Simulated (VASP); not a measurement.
# Sc6As in VASP: a series of runs

Runs on Sc6As. Level: PBE. Tasks: single point.

Everything below comes from runs of VASP 6.6.1. Logs are shortened: lines on timing, memory, paths and dates and some standing lists are left out, and cuts for length are marked.

### Step 1. The cell of the first run

The typed cell holds 7 atoms: a = 6.177 Å, b = 6.177 Å, c = 6.177 Å, α = 60.00°, β = 60.00°, γ = 60.00°.

The cell was generated, and may not be a known phase.

### Step 2. Single point, PBE

The input, INCAR:

```
PREC = Accurate ; ENCUT = 500
EDIFF = 1E-6 ; ISMEAR = 0
SIGMA = 0.2 ; LREAL = False
LASPH = True ; NELM = 120
ALGO = Normal ; ISIF = 2
LWAVE = False ; LCHARG = True
GGA = PE ; LELF = True
LVHAR = True ; NBANDS = 44
GGA_COMPAT = False
```

The input, KPOINTS:

```
Automatic mesh
0
Gamma
  3 3 3
```

The input, POSCAR:

```
Sc6As
1.0
    0.0000000000      4.3676429388      4.3676429388
    4.3676429388      0.0000000000      4.3676429388
    4.3676429388      4.3676429388      0.0000000000
Sc As
6 1
Direct
    0.2504491912      0.7495508088      0.7495508088
    0.7495508088      0.2504491912      0.2504491912
    0.7495508088      0.2504491912      0.7495508088
    0.2504491912      0.7495508088      0.2504491912
    0.7495508088      0.7495508088      0.2504491912
    0.2504491912      0.2504491912      0.7495508088
    0.2500000000      0.2500000000      0.2500000000
```

Potentials or basis: VASP PAW PBE potentials, release 64 (Sc_sv, As).

Run with:

```console
$ cat potpaw_PBE.64/Sc_sv/POTCAR potpaw_PBE.64/As/POTCAR > POTCAR
$ mpirun -np 1 vasp_std > vasp.out
```

OUTCAR:

```text
PREC = Accurate
   ENCUT = 500
   EDIFF = 1E-6
   ISMEAR = 0
   LREAL = False
   LASPH = True
   NELM = 120
   ISIF = 2
   GGA = PE

 ion  position               nearest neighbor table
   1  0.250  0.750  0.750-   3 3.08   4 3.08   5 3.08   6 3.08   7 3.09   7 3.09   4 3.09   6 3.09
                             3 3.09   5 3.09
   2  0.750  0.250  0.250-   3 3.08   4 3.08   5 3.08   6 3.08   7 3.09   7 3.09   4 3.09   6 3.09
                             3 3.09   5 3.09
   3  0.750  0.250  0.750-   1 3.08   2 3.08   5 3.08   6 3.08   7 3.09   7 3.09   2 3.09   6 3.09
                             1 3.09   5 3.09
   4  0.250  0.750  0.250-   1 3.08   2 3.08   5 3.08   6 3.08   7 3.09   7 3.09   6 3.09   1 3.09
                             2 3.09   5 3.09
   5  0.750  0.750  0.250-   1 3.08   2 3.08   3 3.08   4 3.08   7 3.09   7 3.09   1 3.09   2 3.09
                             4 3.09   3 3.09
   6  0.250  0.250  0.750-   1 3.08   2 3.08   3 3.08   4 3.08   7 3.09   7 3.09   4 3.09   1 3.09
                             2 3.09   3 3.09
   7  0.250  0.250  0.250-   2 3.09   4 3.09   6 3.09   1 3.09   3 3.09   6 3.09   1 3.09   4 3.09
                             5 3.09   2 3.09   3 3.09   5 3.09

  LATTYP: Found a face centered cubic cell.
 ALAT       =     8.7352858776

  Lattice vectors:

 A1 = (   0.0000000000,   4.3676429388,   4.3676429388)
 A2 = (   4.3676429388,   0.0000000000,   4.3676429388)
 A3 = (   4.3676429388,   4.3676429388,   0.0000000000)

Analysis of symmetry for initial positions (statically):
=====================================================================
 Subroutine PRICEL returns:
 Original cell was already a primitive cell.

 Routine SETGRP: Setting up the symmetry group for a
 face centered cubic supercell.

 Subroutine GETGRP returns: Found 24 space group operations
 (whereof 24 operations were pure point group operations)
 out of a pool of 48 trial point group operations.

The static configuration has the point symmetry T_d .

Analysis of symmetry for dynamics (positions and initial velocities):
=====================================================================
 Subroutine PRICEL returns:
 Original cell was already a primitive cell.

 Routine SETGRP: Setting up the symmetry group for a
 face centered cubic supercell.

 Subroutine GETGRP returns: Found 24 space group operations
 (whereof 24 operations were pure point group operations)
 out of a pool of 48 trial point group operations.

The dynamic configuration has the point symmetry T_d .

 Subroutine INISYM returns: Found 24 space group operations
 (whereof 24 operations are pure point group operations),
 and found     1 'primitive' translations

----------------------------------------------------------------------------------------

                                     Primitive cell

  volume of cell :     166.6370

  direct lattice vectors                    reciprocal lattice vectors
     0.000000000  4.367642939  4.367642939    -0.114478222  0.114478222  0.114478222
     4.367642939  0.000000000  4.367642939     0.114478222 -0.114478222  0.114478222
     4.367642939  4.367642939  0.000000000     0.114478222  0.114478222 -0.114478222

  length of vectors
     6.176779880  6.176779880  6.176779880     0.198282098  0.198282098  0.198282098

  position of ions in fractional coordinates (direct lattice)
     0.250449191  0.749550809  0.749550809
     0.749550809  0.250449191  0.250449191
     0.749550809  0.250449191  0.749550809
     0.250449191  0.749550809  0.250449191
     0.749550809  0.749550809  0.250449191
     0.250449191  0.250449191  0.749550809
     0.250000000  0.250000000  0.250000000

  ion indices of the primitive-cell ions
   primitive index   ion index
                 1           1
                 2           2
                 3           3
                 4           4
                 5           5
                 6           6
                 7           7

----------------------------------------------------------------------------------------

 KPOINTS: Automatic mesh

Automatic generation of k-mesh.
 Grid dimensions read from file:
 generate k-points for:    3    3    3

 Generating k-lattice:

  Cartesian coordinates                     Fractional coordinates (reciprocal lattice)
    -0.038159407  0.038159407  0.038159407     0.333333333  0.000000000  0.000000000
     0.038159407 -0.038159407  0.038159407     0.000000000  0.333333333  0.000000000
     0.038159407  0.038159407 -0.038159407     0.000000000  0.000000000  0.333333333

  Length of vectors
     0.066094033  0.066094033  0.066094033

  Shift w.r.t. Gamma in fractional coordinates (k-lattice)
     0.000000000  0.000000000  0.000000000

 Subroutine IBZKPT returns following result:
 ===========================================

 Found      4 irreducible k-points:

 Following reciprocal coordinates:
            Coordinates               Weight
  0.000000  0.000000  0.000000      1.000000
  0.333333  0.000000  0.000000      8.000000
  0.333333  0.333333  0.000000      6.000000
 -0.333333  0.333333  0.000000     12.000000
   k-points           NKPTS =      4   k-points in BZ     NKDIM =      4   number of bands    NBANDS=     44
   number of dos      NEDOS =    301   number of ions     NIONS =      7
   total plane-waves  NPLWV = 110592
   dimension x,y,z NGX =    48 NGY =   48 NGZ =   48
   dimension x,y,z NGXF=    96 NGYF=   96 NGZF=   96
   ions per type =               6   1
   NGX,Y,Z   is equivalent  to a cutoff of  12.92, 12.92, 12.92 a.u.
   NGXF,Y,Z  is equivalent  to a cutoff of  25.84, 25.84, 25.84 a.u.
 SYSTEM =  unknown system
   PREC   = accura    normal or accurate (medium, high low for compatibility)
   ISTART =      0    job   : 0-new  1-cont  2-samecut
   ICHARG =      2    charge: 1-file 2-atom 10-const
   ISPIN  =      1    spin polarized calculation?
   LNONCOLLINEAR =      F non collinear calculations
   LSORBIT =      F    spin-orbit coupling
   LASPH  =      T    aspherical Exc in radial PAW
   ENCUT  =  500.0 eV  36.75 Ry    6.06 a.u.  11.26 11.26 11.26*2*pi/ulx,y,z
   NELM   =    120;   NELMIN=  2; NELMDL= -5     # of ELM steps
   EDIFF  = 0.1E-05   stopping-criterion for ELM
   LREAL  =      F    real-space projection
   EDIFFG = 0.1E-04   stopping-criterion for IOM
   NSW    =      0    number of steps for IOM
   IBRION =     -1    ionic relax: 0-MD 1-quasi-New 2-CG
   NFREE  =      0    steps in history (QN), initial steepest desc. (CG)
   ISIF   =      2    stress and relaxation
   ISYM   =      2    0-nonsym 1-usesym 2-fastsym
   POTIM  = 0.5000    time-step for ionic-motion
   TEBEG  =    0.0;   TEEND  =   0.0 temperature during run
   PSTRESS=    0.0 pullay stress
   NELECT =      71.0000    total number of electrons
   NUPDOWN=      -1.0000    fix difference up-down
   EMIN   =  10.00;   EMAX   =-10.00  energy-range for DOS
   EFERMI =   0.00;   METHOD = LEGACY
   ISMEAR =     0;   SIGMA  =   0.20  broadening in eV -4-tet -1-fermi 0-gaus
   EFERMI_NEDOS =   21; number of points for ismear=-14 and -15
   IALGO  =     38    algorithm
   IMIX   =      4    mixing-type and parameters
     AMIX     =   0.40;   BMIX     =  1.00
     AMIX_MAG =   1.60;   BMIX_MAG =  1.00
  volume/ion in A,a.u.               =      23.81       160.65
  Fermi-wavevector in a.u.,A,eV,Ry     =   1.231886  2.327927 20.647425  1.517543
  Thomas-Fermi vector in A             =   2.366678
   LORBIT       =      0    0 simple, 1 ext, 2 COOP (PROOUT), +10 PAW based schemes
   GGA     = PE    functional components
   LHFCALC =     F    Hartree Fock is set to
   AEXX    =    0.0000 exact exchange contribution
   IVDW    =     0    specifies the selected vdW correction
   LEPSILON=     F    determine dielectric tensor
   LRPA    =     F    only Hartree local field effects (RPA)
 non-spin polarized calculation
 Gauss-broadening in eV      SIGMA  =   0.20
  energy-cutoff  :      500.00
  volume of cell :      166.64
 maximum number of plane-waves:      4279
 NGX is ok and might be reduce to    48

 number of electron      70.9999981 magnetization

 Free energy of the ion-electron system (eV)
  ---------------------------------------------------
  ext. energy  EPLUGINS =         0.00000000
  ---------------------------------------------------
  free energy    TOTEN  =       -41.69516510 eV

  energy without entropy =      -41.30309945  energy(sigma->0) =      -41.49913228

 E-fermi :   4.0472     XC(G=0):  -9.8816

 val. band max:        3.9850645394   @ k =   0.3333   0.3333   0.0000
 cond. band min:       4.0682394848   @ k =   0.3333   0.0000   0.0000
 fundamental gap:      0.0831749454
 Fermi energy:         4.0471702602

 k-point     1 :       0.0000    0.0000    0.0000
  band No.  band energies     occupation
      1     -45.3837      2.00000
      2     -45.3047      2.00000
      3     -45.3047      2.00000
      4     -45.3047      2.00000
      5     -45.2666      2.00000
      6     -45.2666      2.00000
[... 36 lines left out ...]
     43       5.5524      0.00000
     44       6.2643      0.00000

 k-point     2 :       0.3333    0.0000    0.0000
  band No.  band energies     occupation
      1     -45.3641      2.00000
      2     -45.3245      2.00000
      3     -45.2952      2.00000
      4     -45.2952      2.00000
      5     -45.2761      2.00000
      6     -45.2761      2.00000
[... 36 lines left out ...]
     43       5.5863      0.00000
     44       5.5903      0.00000

 k-point     3 :       0.3333    0.3333    0.0000
  band No.  band energies     occupation
      1     -45.3589      2.00000
      2     -45.3050      2.00000
      3     -45.3050      2.00000
      4     -45.3050      2.00000
      5     -45.2912      2.00000
      6     -45.2663      2.00000
[... 36 lines left out ...]
     43       5.5057      0.00000
     44       5.7289      0.00000

 k-point     4 :      -0.3333    0.3333    0.0000
  band No.  band energies     occupation
      1     -45.3385      2.00000
      2     -45.3344      2.00000
      3     -45.3053      2.00000
      4     -45.2955      2.00000
      5     -45.2820      2.00000
      6     -45.2758      2.00000
[... 36 lines left out ...]
     43       5.0888      0.00000
     44       5.7578      0.00000

------------------------ aborting loop because EDIFF is reached ----------------------------------------

  FORCE on cell =-STRESS in cart. coord.  units (eV):
  Direction    XX          YY          ZZ          XY          YZ          ZX
  --------------------------------------------------------------------------------------
  -------------------------------------------------------------------------------------
  Total        0.4362835      0.4362835      0.4362835      0.0000000      0.0000000     -0.0000000
  in kB        4.1947683      4.1947683      4.1947683      0.0000000      0.0000000     -0.0000000
  external PRESSURE =       4.1947683 kB  Pullay stress =       0.0000000 kB

 VOLUME and BASIS-vectors are now :
 -----------------------------------------------------------------------------
  energy-cutoff  :      500.00
  volume of cell :      166.64
      direct lattice vectors                 reciprocal lattice vectors
     0.000000000  4.367642939  4.367642939    -0.114478222  0.114478222  0.114478222
     4.367642939  0.000000000  4.367642939     0.114478222 -0.114478222  0.114478222
     4.367642939  4.367642939  0.000000000     0.114478222  0.114478222 -0.114478222

 POSITION                                       TOTAL-FORCE (eV/Angst)
 -----------------------------------------------------------------------------------
      6.54754      4.36764      4.36764         0.051060      0.000000      0.000000
      2.18775      4.36764      4.36764        -0.051060      0.000000      0.000000
      4.36764      6.54754      4.36764         0.000000      0.051060      0.000000
      4.36764      2.18775      4.36764         0.000000     -0.051060      0.000000
      4.36764      4.36764      6.54754         0.000000      0.000000      0.051060
      4.36764      4.36764      2.18775         0.000000      0.000000     -0.051060
      2.18382      2.18382      2.18382         0.000000      0.000000      0.000000
 -----------------------------------------------------------------------------------
    total drift:                               -0.000000     -0.000000     -0.000000

  FREE ENERGIE OF THE ION-ELECTRON SYSTEM (eV)
  ---------------------------------------------------
  free  energy   TOTEN  =       -41.6951651043 eV

  energy  without entropy=      -41.3030994490  energy(sigma->0) =      -41.49913228
```

Wall time 37 s (1 thread of Intel Xeon (Emerald Rapids), shared host); peak memory 0.31 GiB.

Results:

```
Free energy            : -41.6952 eV
Pressure               : 0.4 GPa
Largest force          : 0.051 eV/Å
Band gap on the k mesh : zero (an odd number of electrons rules out a gap without spin polarisation)
```

Forces on the atoms (eV/Å):
```
Sc   0.051  0.000  0.000
Sc  -0.051  0.000  0.000
Sc   0.000  0.051  0.000
Sc   0.000 -0.051  0.000
Sc   0.000  0.000  0.051
Sc   0.000  0.000 -0.051
As   0.000  0.000  0.000
```

Caveat: the k points lie up to 0.42 Å⁻¹ apart, too coarse for converged energies and pressures of a metal.

### Step 3. Single point, PBE

The input, INCAR:

```
ALGO = Normal
EDIFF = 1E-6
ENCUT = 500
GGA = PE
GGA_COMPAT = False
ISIF = 2
ISMEAR = 0
LASPH = True
LCHARG = False
LREAL = False
LWAVE = False
NBANDS = 44
NELM = 120
PREC = Accurate
SIGMA = 0.2
```

The input, KPOINTS:

```
k-points
0
Gamma
  4 4 4
```

The input, POSCAR:

```
Sc6As
1.0
    0.0000000000      4.3687283191      4.3687283191
    4.3687283191      0.0000000000      4.3687283191
    4.3687283191      4.3687283191      0.0000000000
Sc As
6 1
Direct
    0.5000000000      0.5000000000      0.0000000000
    0.5000000000      0.0000000000      0.5000000000
    0.0000000000      0.0000000000      0.5000000000
    0.0000000000      0.5000000000      0.0000000000
    0.0000000000      0.5000000000      0.5000000000
    0.5000000000      0.0000000000      0.0000000000
    0.0000000000      0.0000000000      0.0000000000
```

Potentials or basis: VASP PAW PBE potentials, release 64 (Sc_sv, As).

Run with:

```console
$ cat potpaw_PBE.64/Sc_sv/POTCAR potpaw_PBE.64/As/POTCAR > POTCAR
$ mpirun -np 1 vasp_std > vasp.out
```

It took 79 s on 1 thread of Intel Xeon 8481C, shared host; peak memory 0.33 GiB.

It converged, with:

| Property | Result |
| --- | --- |
| Free energy | -41.8202 eV |
| Pressure | 0.3 GPa |
| Band gap on the k mesh | zero (an odd number of electrons rules out a gap without spin polarisation) |

Levels at points of the mesh, in eV from the Fermi level:
```csv
k point,band 32,band 33,band 34,band 35,band 36,band 37,band 38,band 39
"(0.00, 0.00, 0.00)",-1.44,-1.44,-0.88,-0.88,-0.36,-0.36,-0.36,0.54
"(0.50, 0.00, 0.00)",-0.69,-0.69,-0.25,0.11,0.11,0.18,0.18,0.20
"(0.50, 0.50, 0.00)",-0.21,-0.21,-0.11,-0.01,0.23,0.35,0.55,0.55
```

The gap in the log of VASP goes by the Fermi energy; the results here count the filled bands.